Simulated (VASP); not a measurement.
# ZnSe in VASP: a series of runs

The runs below take ZnSe through single point, with PBE+D3(BJ).

Program: VASP 6.6.1. These are calculated values, not measurements. Logs are shortened: lines on timing, memory, paths and dates and some standing lists are left out, and cuts for length are marked.

### Step 1. The cell of the first run

The cell holds a slab with vacuum, 2 atoms: a = 4.203 Å, b = 4.203 Å, c = 28.000 Å, α = 90.00°, β = 90.00°, γ = 120.00°.

### Step 2. Single point, PBE+D3(BJ)

INCAR reads:

```
PREC = Accurate
ENCUT = 400
EDIFF = 1E-6
ISMEAR = 0
SIGMA = 0.02
LREAL = F
LASPH = T
NELM = 120
ALGO = Normal
ISIF = 2
LWAVE = F
LCHARG = F
LDIPOL = T
IDIPOL = 3
DIPOL = 0.5 0.5 0.500
GGA = PE
IVDW = 12
NBANDS = 16
GGA_COMPAT = F
NELMDL = -8
```

KPOINTS reads:

```
Automatic mesh
0
Gamma
  9 9 1
```

POSCAR reads:

```
ZnSe
1.0
    4.2030000000      0.0000000000      0.0000000000
   -2.1015000000      3.6399047721      0.0000000000
    0.0000000000      0.0000000000     28.0000000000
Zn Se
1 1
Direct
    0.3333333333      0.6666666667      0.5000000000
    0.6666666667      0.3333333333      0.5000000000
```

Potentials or basis: VASP PAW PBE potentials, release 64 (Zn, Se).

Started as:

```sh
cat potpaw_PBE.64/Zn/POTCAR potpaw_PBE.64/Se/POTCAR > POTCAR
mpirun -np 1 vasp_std > vasp.out
```

OUTCAR:

```text
PREC = Accurate
   ENCUT = 400
   EDIFF = 1E-6
   ISMEAR = 0
   LREAL = F
   LASPH = T
   NELM = 120
   ISIF = 2
   GGA = PE
   IVDW = 12
   NELMDL = -8
 IVDW          = 12

 ion  position               nearest neighbor table
   1  0.333  0.667  0.500-   2 2.43   2 2.43   2 2.43
   2  0.667  0.333  0.500-   1 2.43   1 2.43   1 2.43

  LATTYP: Found a hexagonal cell.
 ALAT       =     4.2030000000
 C/A-ratio  =     6.6619081608

  Lattice vectors:

 A1 = (   4.2030000000,   0.0000000000,   0.0000000000)
 A2 = (  -2.1015000000,   3.6399047721,   0.0000000000)
 A3 = (   0.0000000000,   0.0000000000,  28.0000000000)

Analysis of symmetry for initial positions (statically):
=====================================================================
 Subroutine PRICEL returns:
 Original cell was already a primitive cell.

 Routine SETGRP: Setting up the symmetry group for a
 hexagonal supercell.

 Subroutine GETGRP returns: Found 12 space group operations
 (whereof 12 operations were pure point group operations)
 out of a pool of 24 trial point group operations.

The static configuration has the point symmetry D_3h.

Analysis of symmetry for dynamics (positions and initial velocities):
=====================================================================
 Subroutine PRICEL returns:
 Original cell was already a primitive cell.

 Routine SETGRP: Setting up the symmetry group for a
 hexagonal supercell.

 Subroutine GETGRP returns: Found 12 space group operations
 (whereof 12 operations were pure point group operations)
 out of a pool of 24 trial point group operations.

The dynamic configuration has the point symmetry D_3h.

 Subroutine INISYM returns: Found 12 space group operations
 (whereof 12 operations are pure point group operations),
 and found     1 'primitive' translations

----------------------------------------------------------------------------------------

                                     Primitive cell

  volume of cell :     428.3586

  direct lattice vectors                    reciprocal lattice vectors
     4.203000000  0.000000000  0.000000000     0.237925291  0.137366231  0.000000000
    -2.101500000  3.639904772  0.000000000     0.000000000  0.274732462  0.000000000
     0.000000000  0.000000000 28.000000000     0.000000000  0.000000000  0.035714286

  length of vectors
     4.203000000  4.203000000 28.000000000     0.274732462  0.274732462  0.035714286
[... 72 lines left out ...]
   IBRION =     -1    ionic relax: 0-MD 1-quasi-New 2-CG
   NFREE  =      0    steps in history (QN), initial steepest desc. (CG)
   ISIF   =      2    stress and relaxation
   ISYM   =      2    0-nonsym 1-usesym 2-fastsym
   POTIM  = 0.5000    time-step for ionic-motion
   TEBEG  =    0.0;   TEEND  =   0.0 temperature during run
   PSTRESS=    0.0 pullay stress
   NELECT =      18.0000    total number of electrons
   NUPDOWN=      -1.0000    fix difference up-down
   EMIN   =  10.00;   EMAX   =-10.00  energy-range for DOS
   EFERMI =   0.00;   METHOD = LEGACY
   ISMEAR =     0;   SIGMA  =   0.02  broadening in eV -4-tet -1-fermi 0-gaus
   EFERMI_NEDOS =   21; number of points for ismear=-14 and -15
   IALGO  =     38    algorithm
   IMIX   =      4    mixing-type and parameters
     AMIX     =   0.40;   BMIX     =  1.00
     AMIX_MAG =   1.60;   BMIX_MAG =  1.00
  volume/ion in A,a.u.               =     214.18      1445.35
  Fermi-wavevector in a.u.,A,eV,Ry     =   0.569154  1.075545  4.407422  0.323936
  Thomas-Fermi vector in A             =   1.608677
   LORBIT       =      0    0 simple, 1 ext, 2 COOP (PROOUT), +10 PAW based schemes
   GGA     = PE    functional components
   LHFCALC =     F    Hartree Fock is set to
   AEXX    =    0.0000 exact exchange contribution
   IVDW    =    12    specifies the selected vdW correction
   LEPSILON=     F    determine dielectric tensor
   LRPA    =     F    only Hartree local field effects (RPA)
 non-spin polarized calculation
 Gauss-broadening in eV      SIGMA  =   0.02
  energy-cutoff  :      400.00
  volume of cell :      428.36
 maximum number of plane-waves:      7827
 NGX is ok and might be reduce to    28
   NGX = 13   NGY = 13   NGZ = 91

 number of electron      18.0000025 magnetization

 dipolmoment           0.000000      0.000000      0.000000 electrons x Angstroem

 Free energy of the ion-electron system (eV)
  ---------------------------------------------------
  ext. energy  EPLUGINS =         0.00000000
  ---------------------------------------------------
  free energy    TOTEN  =        -5.50822980 eV

  energy without entropy =       -5.50822980  energy(sigma->0) =       -5.50822980

 E-fermi :  -5.0449     XC(G=0):  -1.4653

 val. band max:       -5.1927936517   @ k =   0.3333   0.3333   0.0000
 cond. band min:      -3.9152414560   @ k =   0.0000   0.0000   0.0000
 fundamental gap:      1.2775521956
 Fermi energy:        -5.0449422491

 k-point     1 :       0.0000    0.0000    0.0000
  band No.  band energies     occupation
      1     -17.1730      2.00000
      2     -11.4645      2.00000
      3     -11.4645      2.00000
      4     -11.1147      2.00000
      5     -11.1147      2.00000
      6     -11.0434      2.00000
[... 205 lines left out ...]
      3     -11.2178      2.00000
      4     -11.1857      2.00000
      5     -11.1360      2.00000
      6     -10.8792      2.00000
[... 8 lines left out ...]
     15       3.5763      0.00000
     16       3.9637      0.00000

------------------------ aborting loop because EDIFF is reached ----------------------------------------

 vacuum level on the upper side and lower side of the slab       (xc-potential included)        -0.006        -0.006

 Edisp (eV)   -0.25039

 E8    (eV) :    -0.1117

  FORCE on cell =-STRESS in cart. coord.  units (eV):
  Direction    XX          YY          ZZ          XY          YZ          ZX
  --------------------------------------------------------------------------------------
  -------------------------------------------------------------------------------------
  Total      -1.87397    -1.87397    -0.07093     0.00000     0.00000     0.00000
  in kB      -7.00916    -7.00916    -0.26529     0.00000     0.00000     0.00000
  external pressure =       -4.76 kB  Pullay stress =        0.00 kB

 VOLUME and BASIS-vectors are now :
 -----------------------------------------------------------------------------
  energy-cutoff  :      400.00
  volume of cell :      428.36
      direct lattice vectors                 reciprocal lattice vectors
     4.203000000  0.000000000  0.000000000     0.237925291  0.137366231  0.000000000
    -2.101500000  3.639904772  0.000000000     0.000000000  0.274732462  0.000000000
     0.000000000  0.000000000 28.000000000     0.000000000  0.000000000  0.035714286

 POSITION                                       TOTAL-FORCE (eV/Angst)
 -----------------------------------------------------------------------------------
     -0.00000      2.42660     14.00000        -0.000000      0.000000      0.000000
      2.10150      1.21330     14.00000         0.000000     -0.000000      0.000000
 -----------------------------------------------------------------------------------
    total drift:                                0.000002     -0.000001     -0.000000

  FREE ENERGIE OF THE ION-ELECTRON SYSTEM (eV)
  ---------------------------------------------------
  free  energy   TOTEN  =        -5.7586175237 eV

  energy  without entropy=       -5.7586175237  energy(sigma->0) =       -5.75861752

 vacuum level on the upper side and lower side of the slab         0.751         0.751
```

OSZICAR:

```text
N       E                     dE             d eps       ncg     rms          rms(c)
DAV:   1     0.751284082776E+02    0.75128E+02   -0.51558E+03   432   0.608E+02
DAV:   2     0.244969358330E+01   -0.72679E+02   -0.69683E+02   520   0.157E+02
DAV:   3    -0.577037668891E+01   -0.82201E+01   -0.81709E+01   432   0.474E+01
[... 14 lines left out ...]
DAV:  18    -0.550821921768E+01   -0.36632E-04   -0.29908E-06   384   0.448E-03    0.103E-03
DAV:  19    -0.550822518091E+01   -0.59632E-05   -0.29436E-07   416   0.248E-03    0.514E-04
DAV:  20    -0.550822706999E+01   -0.18891E-05   -0.47479E-08   384   0.995E-04    0.365E-04
DAV:  21    -0.550822902875E+01   -0.19588E-05   -0.36589E-08   368   0.134E-03    0.245E-04
DAV:  22    -0.550822979659E+01   -0.76784E-06   -0.73475E-09   344   0.754E-04
   1 F= -.57586175E+01 E0= -.57586175E+01  d E =-.513767E-27
```

stdout:

```text
POSCAR found type information on POSCAR ZnSe
 POSCAR found :  2 types and       2 ions
 scaLAPACK will be used
 LDA part: xc-table for (Slater+PW92), standard interpolation
 POSCAR, INCAR and KPOINTS ok, starting setup
 FFT: planning ... GRIDC
 FFT: planning ... GRID_SOFT
 FFT: planning ... GRID
 WAVECAR not read
 entering main loop
```

It took 3.2 min on 1 thread of Intel Xeon 8259CL, shared host; peak memory 0.4 GiB.

Results:

* Free energy: -5.7586 eV
* Band gap on the k mesh: 1.28 eV (least direct gap 1.49 eV)
* Dispersion energy per atom: -0.125 eV

### Step 3. Single point, PBE+D3(BJ)

This run uses another cell than the first one.

Edit INCAR of step 2 so:

```diff
@@ -11,3 +11,3 @@
 LWAVE = F
-LCHARG = F
+LCHARG = T
 LDIPOL = T
@@ -17,2 +17,5 @@
 IVDW = 12
+LELF = T
+LVHAR = T
+LVACPOTAV = T
 NBANDS = 16
```

KPOINTS is that of step 2.

POSCAR reads:

```
ZnSe
1.0
    4.2680000000      0.0000000000      0.0000000000
   -2.1340000000      3.6961964233      0.0000000000
    0.0000000000      0.0000000000     28.0000000000
Zn Se
1 1
Direct
    0.3333333333      0.6666666667      0.5000000000
    0.6666666667      0.3333333333      0.5000000000
```

Potentials or basis: VASP PAW PBE potentials, release 64 (Zn, Se).

Started as:

```sh
cat potpaw_PBE.64/Zn/POTCAR potpaw_PBE.64/Se/POTCAR > POTCAR
mpirun -np 1 vasp_std > vasp.out
```

It took 2.9 min on 1 thread of Intel Xeon 8259CL, shared host; peak memory 0.42 GiB.

Results (log left out):

* Free energy: -5.6902 eV
* Band gap on the k mesh: 1.04 eV (least direct gap 1.31 eV)
* Dispersion energy per atom: -0.120 eV

Levels at points of the mesh, in eV from the valence-band top:
```tsv
k point	band 6	band 7	band 8	band 9	band 10	band 11	band 12	band 13
(0.00, 0.00, 0.00)	-5.87	-1.12	-0.28	-0.28	1.04	5.29	5.48	5.99
```
